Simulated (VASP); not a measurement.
# Ir in VASP: a series of runs

Ir is run at these levels: LDA; tasks: single point.

All numbers are computed with VASP 6.6.1; they aren't measurements. Logs are shortened: lines on timing, memory, paths and dates and some standing lists are left out, and cuts for length are marked.

## (1) The cell of the first run

The cell holds a slab with vacuum, 5 atoms: a = 2.696 Å, b = 3.812 Å, c = 21.391 Å, α = 90.00°, β = 90.00°, γ = 90.00°.

## (2) Single point, LDA

INCAR reads:

```
PREC = Accurate ; ENCUT = 420
EDIFF = 1E-6 ; ISMEAR = -1
SIGMA = 0.1 ; LREAL = F
LASPH = T ; NELM = 120
ALGO = Normal ; ISIF = 2
LWAVE = F ; LCHARG = F
GGA = CA ; NBANDS = 50
GGA_COMPAT = F ; NELMDL = -8
```

KPOINTS reads:

```
regular mesh
0
Gamma
  15 11 1
```

POSCAR reads:

```
Ir
1.0
    2.6956178604      0.0000000000      0.0000000000
    0.0000000000      3.8121793371      0.0000000000
    0.0000000000      0.0000000000     21.3912000000
Ir
5
Direct
    0.0000000000      0.0000000000      0.3802365693
    0.5000000000      0.5000000000      0.4337403577
    0.0000000000      0.0000000000      0.4999999993
    0.5000000000      0.5000000000      0.5662596436
    0.0000000000      0.0000000000      0.6197634300
```

Potentials or basis: VASP PAW LDA potentials, release 64 (Ir_sv_GW).

Command:

```bash
> cat potpaw_LDA.64/Ir_sv_GW/POTCAR > POTCAR
> mpirun -np 1 vasp_std > vasp.out
```

OUTCAR:

```text
PREC = Accurate
   ENCUT = 420
   EDIFF = 1E-6
   ISMEAR = -1
   LREAL = F
   LASPH = T
   NELM = 120
   ISIF = 2
   GGA = CA
   NELMDL = -8

 ion  position               nearest neighbor table
   1  0.000  0.000  0.380-   3 2.56   2 2.60   2 2.60   2 2.60   2 2.60
   2  0.500  0.500  0.434-   1 2.60   1 2.60   1 2.60   1 2.60   3 2.73   3 2.73   3 2.73   3 2.73
                             4 2.83
   3  0.000  0.000  0.500-   1 2.56   5 2.56   2 2.73   2 2.73   2 2.73   2 2.73   4 2.73   4 2.73
                             4 2.73   4 2.73
   4  0.500  0.500  0.566-   5 2.60   5 2.60   5 2.60   5 2.60   3 2.73   3 2.73   3 2.73   3 2.73
                             2 2.83
   5  0.000  0.000  0.620-   3 2.56   4 2.60   4 2.60   4 2.60   4 2.60

  LATTYP: Found a simple orthorhombic cell.
 ALAT       =     2.6956178604
 B/A-ratio  =     1.4142135624
 C/A-ratio  =     7.9355461745

  Lattice vectors:

 A1 = (   2.6956178604,   0.0000000000,   0.0000000000)
 A2 = (   0.0000000000,   3.8121793371,   0.0000000000)
 A3 = (   0.0000000000,   0.0000000000,  21.3912000000)

Analysis of symmetry for initial positions (statically):
=====================================================================
 Subroutine PRICEL returns:
 Original cell was already a primitive cell.

 Routine SETGRP: Setting up the symmetry group for a
 simple orthorhombic supercell.

 Subroutine GETGRP returns: Found  8 space group operations
 (whereof  8 operations were pure point group operations)
 out of a pool of  8 trial point group operations.

The static configuration has the point symmetry D_2h.

Analysis of symmetry for dynamics (positions and initial velocities):
=====================================================================
 Subroutine PRICEL returns:
 Original cell was already a primitive cell.

 Routine SETGRP: Setting up the symmetry group for a
 simple orthorhombic supercell.

 Subroutine GETGRP returns: Found  8 space group operations
 (whereof  8 operations were pure point group operations)
 out of a pool of  8 trial point group operations.

The dynamic configuration has the point symmetry D_2h.

 Subroutine INISYM returns: Found  8 space group operations
 (whereof  8 operations are pure point group operations),
 and found     1 'primitive' translations

----------------------------------------------------------------------------------------

                                     Primitive cell

  volume of cell :     219.8198

  direct lattice vectors                    reciprocal lattice vectors
     2.695617860  0.000000000  0.000000000     0.370972464  0.000000000  0.000000000
     0.000000000  3.812179337  0.000000000     0.000000000  0.262317145  0.000000000
     0.000000000  0.000000000 21.391200000     0.000000000  0.000000000  0.046748196

  length of vectors
     2.695617860  3.812179337 21.391200000     0.370972464  0.262317145  0.046748196

  position of ions in fractional coordinates (direct lattice)
     0.000000000  0.000000000  0.380236569
     0.500000000  0.500000000  0.433740358
     0.000000000  0.000000000  0.499999999
     0.500000000  0.500000000  0.566259644
     0.000000000  0.000000000  0.619763430

  ion indices of the primitive-cell ions
   primitive index   ion index
                 1           1
                 2           2
                 3           3
                 4           4
                 5           5

----------------------------------------------------------------------------------------

 KPOINTS: regular mesh

Automatic generation of k-mesh.
 Grid dimensions read from file:
 generate k-points for:   15   11    1

 Generating k-lattice:

  Cartesian coordinates                     Fractional coordinates (reciprocal lattice)
     0.024731498  0.000000000  0.000000000     0.066666667  0.000000000  0.000000000
     0.000000000  0.023847013  0.000000000     0.000000000  0.090909091  0.000000000
     0.000000000  0.000000000  0.046748196     0.000000000  0.000000000  1.000000000

  Length of vectors
     0.024731498  0.023847013  0.046748196

  Shift w.r.t. Gamma in fractional coordinates (k-lattice)
     0.000000000  0.000000000  0.000000000

 Subroutine IBZKPT returns following result:
 ===========================================

 Found     48 irreducible k-points:

 Following reciprocal coordinates:
            Coordinates               Weight
  0.000000  0.000000  0.000000      1.000000
  0.066667  0.000000  0.000000      2.000000
  0.133333  0.000000  0.000000      2.000000
  0.200000  0.000000  0.000000      2.000000
  0.266667  0.000000  0.000000      2.000000
  0.333333  0.000000  0.000000      2.000000
[... 16 lines left out ...]
  0.400000  0.181818  0.000000      4.000000
  0.466667  0.181818  0.000000      4.000000
 [... further k-points ...]
   k-points           NKPTS =     48   k-points in BZ     NKDIM =     48   number of bands    NBANDS=     50
   number of dos      NEDOS =    301   number of ions     NIONS =      5
   total plane-waves  NPLWV =  72576
   dimension x,y,z NGX =    18 NGY =   28 NGZ =  144
   dimension x,y,z NGXF=    36 NGYF=   56 NGZF=  288
   ions per type =               5
   NGX,Y,Z   is equivalent  to a cutoff of  11.10, 12.21, 11.19 a.u.
   NGXF,Y,Z  is equivalent  to a cutoff of  22.20, 24.42, 22.38 a.u.
 SYSTEM =  unknown system
   PREC   = accura    normal or accurate (medium, high low for compatibility)
   ISTART =      0    job   : 0-new  1-cont  2-samecut
   ICHARG =      2    charge: 1-file 2-atom 10-const
   ISPIN  =      1    spin polarized calculation?
   LNONCOLLINEAR =      F non collinear calculations
   LSORBIT =      F    spin-orbit coupling
   LASPH  =      T    aspherical Exc in radial PAW
   ENCUT  =  420.0 eV  30.87 Ry    5.56 a.u.   4.50  6.37 35.75*2*pi/ulx,y,z
   NELM   =    120;   NELMIN=  2; NELMDL= -8     # of ELM steps
   EDIFF  = 0.1E-05   stopping-criterion for ELM
   LREAL  =      F    real-space projection
   EDIFFG = 0.1E-04   stopping-criterion for IOM
   NSW    =      0    number of steps for IOM
   IBRION =     -1    ionic relax: 0-MD 1-quasi-New 2-CG
   NFREE  =      0    steps in history (QN), initial steepest desc. (CG)
   ISIF   =      2    stress and relaxation
   ISYM   =      2    0-nonsym 1-usesym 2-fastsym
   POTIM  = 0.5000    time-step for ionic-motion
   TEBEG  =    0.0;   TEEND  =   0.0 temperature during run
   PSTRESS=    0.0 pullay stress
   NELECT =      85.0000    total number of electrons
   NUPDOWN=      -1.0000    fix difference up-down
   EMIN   =  10.00;   EMAX   =-10.00  energy-range for DOS
   EFERMI =   0.00;   METHOD = LEGACY
   ISMEAR =    -1;   SIGMA  =   0.10  broadening in eV -4-tet -1-fermi 0-gaus
   EFERMI_NEDOS =   21; number of points for ismear=-14 and -15
   IALGO  =     38    algorithm
   IMIX   =      4    mixing-type and parameters
     AMIX     =   0.40;   BMIX     =  1.00
     AMIX_MAG =   1.60;   BMIX_MAG =  1.00
  volume/ion in A,a.u.               =      43.96       296.68
  Fermi-wavevector in a.u.,A,eV,Ry     =   1.192684  2.253847 19.354234  1.422496
  Thomas-Fermi vector in A             =   2.328717
   LORBIT       =      0    0 simple, 1 ext, 2 COOP (PROOUT), +10 PAW based schemes
   GGA     = CA    functional components
   LHFCALC =     F    Hartree Fock is set to
   AEXX    =    0.0000 exact exchange contribution
   IVDW    =     0    specifies the selected vdW correction
   LEPSILON=     F    determine dielectric tensor
   LRPA    =     F    only Hartree local field effects (RPA)
 non-spin polarized calculation
  energy-cutoff  :      420.00
  volume of cell :      219.82
 maximum number of plane-waves:      4337
 NGX is ok and might be reduce to    18

 number of electron      85.0000000 magnetization

 Free energy of the ion-electron system (eV)
  ---------------------------------------------------
  ext. energy  EPLUGINS =         0.00000000
  ---------------------------------------------------
  free energy    TOTEN  =       -50.10445731 eV

  energy without entropy =      -49.86733523  energy(sigma->0) =      -49.98589627

 E-fermi :   0.5715     XC(G=0):  -5.7507

 val. band max:        0.5660994548   @ k =   0.1333   0.4545   0.0000
 cond. band min:       0.5724290187   @ k =   0.2667   0.1818   0.0000
 fundamental gap:      0.0063295638
 Fermi energy:         0.5714548887

 k-point     1 :       0.0000    0.0000    0.0000
  band No.  band energies     occupation
      1     -91.8163      2.00000
      2     -91.7732      2.00000
      3     -91.7537      2.00000
      4     -91.2975      2.00000
      5     -91.2971      2.00000
      6     -49.2968      2.00000
[... 42 lines left out ...]
     49       2.7123      0.00000
     50       4.3226      0.00000

 k-point     2 :       0.0667    0.0000    0.0000
  band No.  band energies     occupation
      1     -91.8145      2.00000
      2     -91.7720      2.00000
      3     -91.7532      2.00000
      4     -91.2966      2.00000
      5     -91.2961      2.00000
      6     -49.2875      2.00000
[... 42 lines left out ...]
     49       2.8005      0.00000
     50       5.3405      0.00000

 k-point     3 :       0.1333    0.0000    0.0000
  band No.  band energies     occupation
      1     -91.8094      2.00000
      2     -91.7685      2.00000
      3     -91.7518      2.00000
      4     -91.2940      2.00000
      5     -91.2935      2.00000
      6     -49.2600      2.00000
[... 42 lines left out ...]
     49       3.0459      0.00000
     50       5.5878      0.00000

 k-point     4 :       0.2000    0.0000    0.0000
  band No.  band energies     occupation
      1     -91.8016      2.00000
      2     -91.7634      2.00000
      3     -91.7501      2.00000
      4     -91.2901      2.00000
      5     -91.2896      2.00000
      6     -49.2302      2.00000
[... 999 lines left out ...]
 k-point    23 :       0.4000    0.1818    0.0000
  band No.  band energies     occupation
      1     -91.7720      2.00000
      2     -91.7498      2.00000
      3     -91.7473      2.00000
      4     -91.2783      2.00000
      5     -91.2776      2.00000
      6     -49.3313      2.00000
[... 42 lines left out ...]
     49       5.7313      0.00000
     50       5.7773      0.00000

 k-point    24 :       0.4667    0.1818    0.0000
  band No.  band energies     occupation
      1     -91.7670      2.00000
      2     -91.7505      2.00000
      3     -91.7450      2.00000
      4     -91.2764      2.00000
      5     -91.2757      2.00000
      6     -49.3575      2.00000
[... 42 lines left out ...]
     49       5.1239      0.00000
     50       5.2343      0.00000

 [... further k-points ...]
[... 5 lines left out ...]
  --------------------------------------------------------------------------------------
  -------------------------------------------------------------------------------------
  Total       -6.8456231     -2.6723424     -0.4427827      0.0000000      0.0000000      0.0000000
  in kB      -49.8949702    -19.4776202     -3.2272632      0.0000000      0.0000000      0.0000000
  external PRESSURE =     -24.1999512 kB  Pullay stress =       0.0000000 kB

 VOLUME and BASIS-vectors are now :
 -----------------------------------------------------------------------------
  energy-cutoff  :      420.00
  volume of cell :      219.82
      direct lattice vectors                 reciprocal lattice vectors
     2.695617860  0.000000000  0.000000000     0.370972464  0.000000000  0.000000000
     0.000000000  3.812179337  0.000000000     0.000000000  0.262317145  0.000000000
     0.000000000  0.000000000 21.391200000     0.000000000  0.000000000  0.046748196

 POSITION                                       TOTAL-FORCE (eV/Angst)
 -----------------------------------------------------------------------------------
      0.00000      0.00000      8.13372         0.000000     -0.000000     -0.120107
      1.34781      1.90609      9.27823         0.000000     -0.000000      0.012915
      0.00000      0.00000     10.69560         0.000000     -0.000000      0.000000
      1.34781      1.90609     12.11297         0.000000     -0.000000     -0.012915
      0.00000      0.00000     13.25748        -0.000000      0.000000      0.120107
 -----------------------------------------------------------------------------------
    total drift:                                0.000000      0.000000     -0.000002

  FREE ENERGIE OF THE ION-ELECTRON SYSTEM (eV)
  ---------------------------------------------------
  free  energy   TOTEN  =       -50.1044573097 eV

  energy  without entropy=      -49.8673352283  energy(sigma->0) =      -49.98589627
```

Run time: 9.7 min. Hardware: 1 thread of AMD EPYC 7R43 (Zen 3), shared host; peak memory 0.37 GiB.

Results:

| Property | Result |
| --- | --- |
| Free energy | -50.1045 eV |
| Largest force | 0.120 eV/Å |
| Band gap on the k mesh | zero (an odd number of electrons rules out a gap without spin polarisation) |

Forces in eV/Å, atoms in the order of the input:
```
Ir   0.000  0.000 -0.120
Ir   0.000  0.000  0.013
Ir   0.000  0.000  0.000
Ir   0.000  0.000 -0.013
Ir   0.000  0.000  0.120
```

Levels at points of the mesh, in eV from the Fermi level:
```tsv
k point	band 39	band 40	band 41	band 42	band 43	band 44	band 45	band 46	band 47	band 48
(0.00, 0.00, 0.00)	-1.33	-1.26	-1.07	-0.97	-0.69	-0.03	0.17	0.63	1.02	1.63
```

Caveat: there is no dipole correction, which matters where the two faces differ; spin-orbit coupling is left out, which moves the levels of the heavy elements.

(Continued in part 2 of 2.)
